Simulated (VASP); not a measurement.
Wanted: the native input for a VASP 6.6.1 run.

* Task: single point
* Functional: PBE
* Potentials or basis: VASP PAW PBE potentials, release 64 (Ru_pv, S)
* Cutoff: 500 eV
* k mesh: 6 × 6 × 6
* Occupations: gaussian, width 0.1 eV
* Spin: no spin polarisation
* Dipole correction: no
* Further INCAR settings: ALGO = Normal; EDIFF = 1e-06; NBANDS = 20

The structure of RuS2 lies in POSCAR:

```
RuS2
1.0
    4.1897035730      0.0000000000      0.0000000000
   -2.0948517865      3.6283897286      0.0000000000
    0.0000000000      0.0000000000      2.8873567390
Ru S
1 2
Direct
    0.0000000000      0.0000000000      0.0000000000
    0.3333333333      0.6666666667      0.5000000000
    0.6666666667      0.3333333333      0.5000000000
```

The input as run:

INCAR

```
  ALGO = Normal
  EDIFF = 1E-6
  ENCUT = 500
  GGA = PE
  GGA_COMPAT = False
  ISIF = 2
  ISMEAR = 0
  LASPH = True
  LCHARG = False
  LREAL = False
  LWAVE = False
  NBANDS = 20
  NELM = 120
  PREC = Accurate
  SIGMA = 0.1
```

KPOINTS

```
k-points
0
Gamma
  6 6 6
```

Potentials or basis: VASP PAW PBE potentials, release 64 (Ru_pv, S).

The run is started by

```console
$ cat potpaw_PBE.64/Ru_pv/POTCAR potpaw_PBE.64/S/POTCAR > POTCAR
$ mpirun -np 1 vasp_std > vasp.out
```

Results of the run:

```json
{
  "Pressure": "-0.2 GPa",
  "Band gap on the k mesh": "zero (bands 13 and 14 overlap by 1.06 eV)"
}
```

Caveat: the k points lie up to 0.36 Å⁻¹ apart, too coarse for converged energies and pressures of a metal.

It took 23 s on 1 thread of Intel Xeon 8481C, on a shared host, peak memory 0.17 GiB.
